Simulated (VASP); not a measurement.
# Al2O3 (R-3c) in VASP: notebook

Runs on Al2O3. Level: PBE. Tasks: single point, relaxation of shape and atoms at fixed volume.

Everything below comes from runs of VASP 6.6.1. Logs are shortened: lines on timing, memory, paths and dates and some standing lists are left out, and cuts for length are marked.

**The experiment to reproduce.**

From “Multi-petahertz electron interference in Cr:Al2O3 solid-state material”, 2018, pmc:5906618, for a bulk crystal of Al2O3: band gap 8.7 eV (optical).

The results are compared with them further down.

## Step 1: The cell of the first run

The structure is trigonal, space group R-3c (No. 167). The conventional cell has a = 4.855 Å, b = 4.855 Å, c = 13.263 Å, α = 90.00°, β = 90.00°, γ = 120.00°. Within 2.5 Å of Al (site symmetry 3) lie 6 O at 1.89 to 2.01 Å. Within 2.8 Å of O (site symmetry 2) lie 4 Al at 1.89 to 2.01 Å and 8 O at 2.57 to 2.78 Å.

## Step 2: Single point, PBE (9.02 Å³/atom)

INCAR

```
PREC     = Accurate       # precision mode
ENCUT    = 520            # plane-wave cutoff, eV
EDIFF    = 1E-6           # SCF threshold, eV
ISMEAR   = 0              # smearing method
SIGMA    = 0.02           # smearing width, eV
LREAL    = F              # projectors in reciprocal space
LASPH    = T              # aspherical terms in the spheres
NELM     = 60             # most SCF steps
ALGO     = Normal         # electronic algorithm
ISIF     = 2              # what is computed and relaxed
LWAVE    = F              # write WAVECAR
LCHARG   = T              # write CHGCAR
GGA      = PE             # functional
LELF     = T              # ELF
LVHAR    = T            
NBANDS   = 35             # bands
```

KPOINTS

```
Automatic mesh
0
Gamma
  6 6 6
```

POSCAR

```
Al2O3
1.0
    2.4272672021      1.4013833725      4.4210699668
   -2.4272672021      1.4013833725      4.4210699668
    0.0000000000     -2.8027667450      4.4210699668
Al O
4 6
Direct
    0.3521909884      0.3521909884      0.3521909884
    0.1478090116      0.1478090116      0.1478090116
    0.6478090116      0.6478090116      0.6478090116
    0.8521909884      0.8521909884      0.8521909884
    0.5559231347      0.9440768653      0.2500000000
    0.2500000000      0.5559231347      0.9440768653
    0.9440768653      0.2500000000      0.5559231347
    0.4440768653      0.0559231347      0.7500000000
    0.7500000000      0.4440768653      0.0559231347
    0.0559231347      0.7500000000      0.4440768653
```

Potentials or basis: VASP PAW PBE potentials, release 64 (Al, O).

Started as:

```
$ cat potpaw_PBE.64/Al/POTCAR potpaw_PBE.64/O/POTCAR > POTCAR
$ mpirun -np 1 vasp_std > vasp.out
```

OUTCAR:

```text
PREC = Accurate
   ENCUT = 520
   EDIFF = 1E-6
   ISMEAR = 0
   LREAL = F
   LASPH = T
   NELM = 60
   ISIF = 2
   GGA = PE

 ion  position               nearest neighbor table
   1  0.352  0.352  0.352-   9 1.89   8 1.89  10 1.89   7 2.01   6 2.01   5 2.01   2 2.71   3 2.85
                             3 2.85   3 2.85   2 3.28   2 3.28   2 3.28
   2  0.148  0.148  0.148-  10 1.89   8 1.89   9 1.89   6 2.01   7 2.01   5 2.01   1 2.71   4 2.85
                             4 2.85   4 2.85   1 3.28   1 3.28   1 3.28
   3  0.648  0.648  0.648-   6 1.89   5 1.89   7 1.89  10 2.01   9 2.01   8 2.01   4 2.71   1 2.85
                             1 2.85   1 2.85   4 3.28   4 3.28   4 3.28
   4  0.852  0.852  0.852-   7 1.89   5 1.89   6 1.89   9 2.01  10 2.01   8 2.01   3 2.71   2 2.85
                             2 2.85   2 2.85   3 3.28   3 3.28   3 3.28
   5  0.556  0.944  0.250-   3 1.89   4 1.89   1 2.01   2 2.01
   6  0.250  0.556  0.944-   3 1.89   4 1.89   2 2.01   1 2.01
   7  0.944  0.250  0.556-   4 1.89   3 1.89   1 2.01   2 2.01
   8  0.444  0.056  0.750-   1 1.89   2 1.89   3 2.01   4 2.01
   9  0.750  0.444  0.056-   1 1.89   2 1.89   4 2.01   3 2.01
  10  0.056  0.750  0.444-   2 1.89   1 1.89   3 2.01   4 2.01

  LATTYP: Found a trigonal (rhomboedric) cell.
 ALAT       =     5.2346309400
 COS(alpha) =     0.5699756626

  Lattice vectors:

 A1 = (   2.4272672021,   1.4013833725,   4.4210699668)
 A2 = (  -2.4272672021,   1.4013833725,   4.4210699668)
 A3 = (   0.0000000000,  -2.8027667450,   4.4210699668)

Analysis of symmetry for initial positions (statically):
=====================================================================
 Subroutine PRICEL returns:
 Original cell was already a primitive cell.

 Routine SETGRP: Setting up the symmetry group for a
 trigonal (rhombohedral) supercell.

 Subroutine GETGRP returns: Found 12 space group operations
 (whereof  6 operations were pure point group operations)
 out of a pool of 12 trial point group operations.

The static configuration has the point symmetry S_6 .
 The point group associated with its full space group is D_3d.

Analysis of symmetry for dynamics (positions and initial velocities):
=====================================================================
 Subroutine PRICEL returns:
 Original cell was already a primitive cell.

 Routine SETGRP: Setting up the symmetry group for a
 trigonal (rhombohedral) supercell.

 Subroutine GETGRP returns: Found 12 space group operations
 (whereof  6 operations were pure point group operations)
 out of a pool of 12 trial point group operations.

The dynamic configuration has the point symmetry S_6 .
[... 127 lines left out ...]
   NELECT =      48.0000    total number of electrons
   NUPDOWN=      -1.0000    fix difference up-down
   EMIN   =  10.00;   EMAX   =-10.00  energy-range for DOS
   EFERMI =   0.00;   METHOD = LEGACY
   ISMEAR =     0;   SIGMA  =   0.02  broadening in eV -4-tet -1-fermi 0-gaus
   EFERMI_NEDOS =   21; number of points for ismear=-14 and -15
   IALGO  =     38    algorithm
   IMIX   =      4    mixing-type and parameters
     AMIX     =   0.40;   BMIX     =  1.00
     AMIX_MAG =   1.60;   BMIX_MAG =  1.00
  volume/ion in A,a.u.               =       9.02        60.89
  Fermi-wavevector in a.u.,A,eV,Ry     =   1.326491  2.506704 23.940503  1.759577
  Thomas-Fermi vector in A             =   2.455873
   LORBIT       =      0    0 simple, 1 ext, 2 COOP (PROOUT), +10 PAW based schemes
   GGA     = PE    functional components
   LHFCALC =     F    Hartree Fock is set to
   AEXX    =    0.0000 exact exchange contribution
   IVDW    =     0    specifies the selected vdW correction
   LEPSILON=     F    determine dielectric tensor
   LRPA    =     F    only Hartree local field effects (RPA)
 non-spin polarized calculation
 Gauss-broadening in eV      SIGMA  =   0.02
  energy-cutoff  :      520.00
  volume of cell :       90.23
 maximum number of plane-waves:      2448
   NGX = 19   NGY = 19   NGZ = 19

 number of electron      47.9999997 magnetization

 Free energy of the ion-electron system (eV)
  ---------------------------------------------------
  ext. energy  EPLUGINS =         0.00000000
  ---------------------------------------------------
  free energy    TOTEN  =       -74.75994995 eV

  energy without entropy =      -74.75994995  energy(sigma->0) =      -74.75994995

 E-fermi :   5.5551     XC(G=0): -11.3944

 val. band max:        5.4679312513   @ k =   0.0000   0.0000   0.0000
 cond. band min:      10.9643505305   @ k =   0.0000   0.0000   0.0000
 fundamental gap:      5.4964192793
 Fermi energy:         5.5550598028

 k-point     1 :       0.0000    0.0000    0.0000
  band No.  band energies     occupation
      1     -13.3191      2.00000
      2     -11.2121      2.00000
      3     -10.9587      2.00000
      4     -10.9587      2.00000
      5     -10.6631      2.00000
      6     -10.6631      2.00000
[... 901 lines left out ...]
     34      18.4625      0.00000
     35      18.5424      0.00000

 [... further k-points ...]

------------------------ aborting loop because EDIFF is reached ----------------------------------------

  FORCE on cell =-STRESS in cart. coord.  units (eV):
  Direction    XX          YY          ZZ          XY          YZ          ZX
  --------------------------------------------------------------------------------------
  -------------------------------------------------------------------------------------
  Total       -3.6813326     -3.6813326     -3.7102337     -0.0000000     -0.0000000      0.0000000
  in kB      -65.3675868    -65.3675868    -65.8807698     -0.0000000     -0.0000000      0.0000000
  external PRESSURE =     -65.5386478 kB  Pullay stress =       0.0000000 kB

 VOLUME and BASIS-vectors are now :
 -----------------------------------------------------------------------------
  energy-cutoff  :      520.00
  volume of cell :       90.23
      direct lattice vectors                 reciprocal lattice vectors
     2.427267202  1.401383373  4.421069967     0.205992978  0.118930101  0.075396530
    -2.427267202  1.401383373  4.421069967    -0.205992978  0.118930101  0.075396530
     0.000000000 -2.802766745  4.421069967     0.000000000 -0.237860203  0.075396530

 POSITION                                       TOTAL-FORCE (eV/Angst)
 -----------------------------------------------------------------------------------
      0.00000      0.00000      4.67118         0.000000      0.000000      0.004266
      0.00000      0.00000      1.96042         0.000000     -0.000000     -0.004266
      0.00000      0.00000      8.59203         0.000000     -0.000000     -0.004266
      0.00000      0.00000     11.30279         0.000000     -0.000000      0.004266
     -0.94215      1.40138      7.73687        -0.002696      0.000000      0.000000
     -0.74256     -1.51662      7.73687         0.001348     -0.002335      0.000000
      1.68471      0.11524      7.73687         0.001348      0.002335      0.000000
      0.94215     -1.40138      5.52634         0.002696      0.000000      0.000000
      0.74256      1.51662      5.52634        -0.001348      0.002335      0.000000
     -1.68471     -0.11524      5.52634        -0.001348     -0.002335      0.000000
 -----------------------------------------------------------------------------------
    total drift:                                0.000000     -0.000000     -0.000000

  FREE ENERGIE OF THE ION-ELECTRON SYSTEM (eV)
  ---------------------------------------------------
  free  energy   TOTEN  =       -74.7599499485 eV

  energy  without entropy=      -74.7599499485  energy(sigma->0) =      -74.75994995
```

It took 49 s on 1 thread of Intel Xeon 6975P-C (Granite Rapids), shared host; peak memory 0.26 GiB.

Results:

```yaml
Free_energy: -74.7599 eV
Pressure: -6.6 GPa
Largest_force: 0.004 eV/Å
Band_gap_on_the_k_mesh: 5.50 eV
```

Forces on the atoms (eV/Å):
```
Al   0.000  0.000  0.004
Al   0.000  0.000 -0.004
Al   0.000  0.000 -0.004
Al   0.000  0.000  0.004
O   -0.003  0.000  0.000
O    0.001 -0.002  0.000
O    0.001  0.002  0.000
O    0.003  0.000  0.000
O   -0.001  0.002  0.000
O   -0.001 -0.002  0.000
```

Caveat: the cell stands under tension.

## Step 3: Single point, PBE (9.29 Å³/atom)

This run uses another cell than the first one, of 9.29 Å³/atom.

INCAR

```
PREC = Accurate
ENCUT = 520
EDIFF = 1E-7
ISMEAR = 0
SIGMA = 0.02
LREAL = F
LASPH = T
NELM = 80
ALGO = Normal
ISIF = 2
LWAVE = F
LCHARG = F
GGA = PE
NBANDS = 35
```

KPOINTS

```
regular mesh
0
Gamma
  6 6 6
```

POSCAR

```
Al2O3
1.0
    2.4498086146      1.4143976631      4.4664953772
   -2.4498086146      1.4143976631      4.4664953772
    0.0000000000     -2.8287953262      4.4664953772
Al O
4 6
Direct
    0.3522393007      0.3522393007      0.3522393007
    0.1477606993      0.1477606993      0.1477606993
    0.6477606993      0.6477606993      0.6477606993
    0.8522393007      0.8522393007      0.8522393007
    0.5556666308      0.9443333692      0.2500000000
    0.2500000000      0.5556666308      0.9443333692
    0.9443333692      0.2500000000      0.5556666308
    0.4443333692      0.0556666308      0.7500000000
    0.7500000000      0.4443333692      0.0556666308
    0.0556666308      0.7500000000      0.4443333692
```

Potentials or basis: VASP PAW PBE potentials, release 64 (Al, O).

Started as:

```
$ cat potpaw_PBE.64/Al/POTCAR potpaw_PBE.64/O/POTCAR > POTCAR
$ mpirun -np 1 vasp_std > vasp.out
```

OUTCAR:

```text
PREC = Accurate
   ENCUT = 520
   EDIFF = 1E-7
   ISMEAR = 0
   LREAL = F
   LASPH = T
   NELM = 80
   ISIF = 2
   GGA = PE

 ion  position               nearest neighbor table
   1  0.352  0.352  0.352-   9 1.91   8 1.91  10 1.91   7 2.03   6 2.03   5 2.03   2 2.74   3 2.87
                             3 2.87   3 2.87   2 3.31   2 3.31   2 3.31
   2  0.148  0.148  0.148-  10 1.91   8 1.91   9 1.91   7 2.03   6 2.03   5 2.03   1 2.74   4 2.87
                             4 2.87   4 2.87   1 3.31   1 3.31   1 3.31
   3  0.648  0.648  0.648-   6 1.91   5 1.91   7 1.91   9 2.03  10 2.03   8 2.03   4 2.74   1 2.87
                             1 2.87   1 2.87   4 3.31   4 3.31   4 3.31
   4  0.852  0.852  0.852-   7 1.91   5 1.91   6 1.91   9 2.03  10 2.03   8 2.03   3 2.74   2 2.87
                             2 2.87   2 2.87   3 3.31   3 3.31   3 3.31
   5  0.556  0.944  0.250-   3 1.91   4 1.91   1 2.03   2 2.03
   6  0.250  0.556  0.944-   3 1.91   4 1.91   1 2.03   2 2.03
   7  0.944  0.250  0.556-   4 1.91   3 1.91   1 2.03   2 2.03
   8  0.444  0.056  0.750-   1 1.91   2 1.91   3 2.03   4 2.03
   9  0.750  0.444  0.056-   1 1.91   2 1.91   3 2.03   4 2.03
  10  0.056  0.750  0.444-   2 1.91   1 1.91   3 2.03   4 2.03

  LATTYP: Found a trigonal (rhomboedric) cell.
 ALAT       =     5.2869333221
[... 1118 lines left out ...]

 [... further k-points ...]

------------------------ aborting loop because EDIFF is reached ----------------------------------------

  FORCE on cell =-STRESS in cart. coord.  units (eV):
  Direction    XX          YY          ZZ          XY          YZ          ZX
  --------------------------------------------------------------------------------------
  -------------------------------------------------------------------------------------
  Total       -6.9875166     -6.9875166     -7.0190431      0.0000000      0.0000000      0.0000000
  in kB     -120.5623239   -120.5623239   -121.1062794      0.0000000      0.0000000      0.0000000
  external PRESSURE =    -120.7436424 kB  Pullay stress =       0.0000000 kB

 VOLUME and BASIS-vectors are now :
 -----------------------------------------------------------------------------
  energy-cutoff  :      520.00
  volume of cell :       92.86
      direct lattice vectors                 reciprocal lattice vectors
     2.449808615  1.414397663  4.466495377     0.204097576  0.117835790  0.074629728
    -2.449808615  1.414397663  4.466495377    -0.204097576  0.117835790  0.074629728
     0.000000000 -2.828795326  4.466495377     0.000000000 -0.235671581  0.074629728

 POSITION                                       TOTAL-FORCE (eV/Angst)
 -----------------------------------------------------------------------------------
      0.00000      0.00000      4.71983        -0.000000     -0.000000      0.001903
      0.00000      0.00000      1.97992        -0.000000     -0.000000     -0.001903
      0.00000      0.00000      8.67966        -0.000000     -0.000000     -0.001903
      0.00000      0.00000     11.41957        -0.000000     -0.000000      0.001903
     -0.95216      1.41440      7.81637        -0.004088     -0.000000     -0.000000
     -0.74882     -1.53179      7.81637         0.002044     -0.003541     -0.000000
      1.70098      0.11740      7.81637         0.002044      0.003541     -0.000000
      0.95216     -1.41440      5.58312         0.004088     -0.000000     -0.000000
      0.74882      1.53179      5.58312        -0.002044      0.003541     -0.000000
     -1.70098     -0.11740      5.58312        -0.002044     -0.003541     -0.000000
 -----------------------------------------------------------------------------------
    total drift:                                0.000000     -0.000000      0.000000

  FREE ENERGIE OF THE ION-ELECTRON SYSTEM (eV)
  ---------------------------------------------------
  free  energy   TOTEN  =       -74.6099029184 eV

  energy  without entropy=      -74.6099029184  energy(sigma->0) =      -74.60990292
```

OSZICAR:

```text
N       E                     dE             d eps       ncg     rms          rms(c)
DAV:   1     0.222725299441E+03    0.22273E+03   -0.24914E+04  2240   0.129E+03
DAV:   2    -0.690478957099E+02   -0.29177E+03   -0.28228E+03  2890   0.279E+02
DAV:   3    -0.823598233584E+02   -0.13312E+02   -0.13262E+02  2874   0.610E+01
DAV:   4    -0.824654624185E+02   -0.10564E+00   -0.10557E+00  2800   0.626E+00
DAV:   5    -0.824668084169E+02   -0.13460E-02   -0.13457E-02  2804   0.704E-01    0.171E+01
DAV:   6    -0.745479845702E+02    0.79188E+01   -0.29096E+01  2743   0.282E+01    0.579E+00
DAV:   7    -0.745920907715E+02   -0.44106E-01   -0.74695E-01  2687   0.438E+00    0.324E+00
DAV:   8    -0.746053860931E+02   -0.13295E-01   -0.97547E-02  2706   0.239E+00    0.658E-01
DAV:   9    -0.746091460301E+02   -0.37599E-02   -0.19790E-02  2917   0.742E-01    0.310E-01
DAV:  10    -0.746099566394E+02   -0.81061E-03   -0.10755E-03  2506   0.190E-01    0.765E-02
DAV:  11    -0.746098997868E+02    0.56853E-04   -0.42350E-04  2856   0.115E-01    0.226E-02
DAV:  12    -0.746099040143E+02   -0.42276E-05   -0.26131E-05  2634   0.299E-02    0.770E-03
DAV:  13    -0.746099029867E+02    0.10277E-05   -0.62265E-06  2832   0.135E-02    0.159E-03
DAV:  14    -0.746099028192E+02    0.16751E-06   -0.26338E-07  2272   0.311E-03    0.104E-03
DAV:  15    -0.746099029184E+02   -0.99241E-07   -0.36386E-08  1704   0.116E-03
   1 F= -.74609903E+02 E0= -.74609903E+02  d E =-.468566E-12
```

stdout:

```text
POSCAR found type information on POSCAR AlO
 POSCAR found :  2 types and      10 ions
 scaLAPACK will be used
 LDA part: xc-table for (Slater+PW92), standard interpolation
 POSCAR, INCAR and KPOINTS ok, starting setup
 FFT: planning ... GRIDC
 FFT: planning ... GRID_SOFT
 FFT: planning ... GRID
 WAVECAR not read
 entering main loop
```

Wall time 61 s (1 thread of Intel Xeon 6975P-C (Granite Rapids), shared host); peak memory 0.26 GiB.

What came out:

```yaml
Free_energy: -74.6099 eV
Pressure: -12.1 GPa
Largest_force: 0.004 eV/Å
Band_gap_on_the_k_mesh: 5.16 eV
```

Forces in eV/Å, atoms in the order of the input:
```
Al   0.000  0.000  0.002
Al   0.000  0.000 -0.002
Al   0.000  0.000 -0.002
Al   0.000  0.000  0.002
O   -0.004  0.000  0.000
O    0.002 -0.004  0.000
O    0.002  0.004  0.000
O    0.004  0.000  0.000
O   -0.002  0.004  0.000
O   -0.002 -0.004  0.000
```

Caveat: the cell stands under tension.

(Part 1 of 2 ends here.)
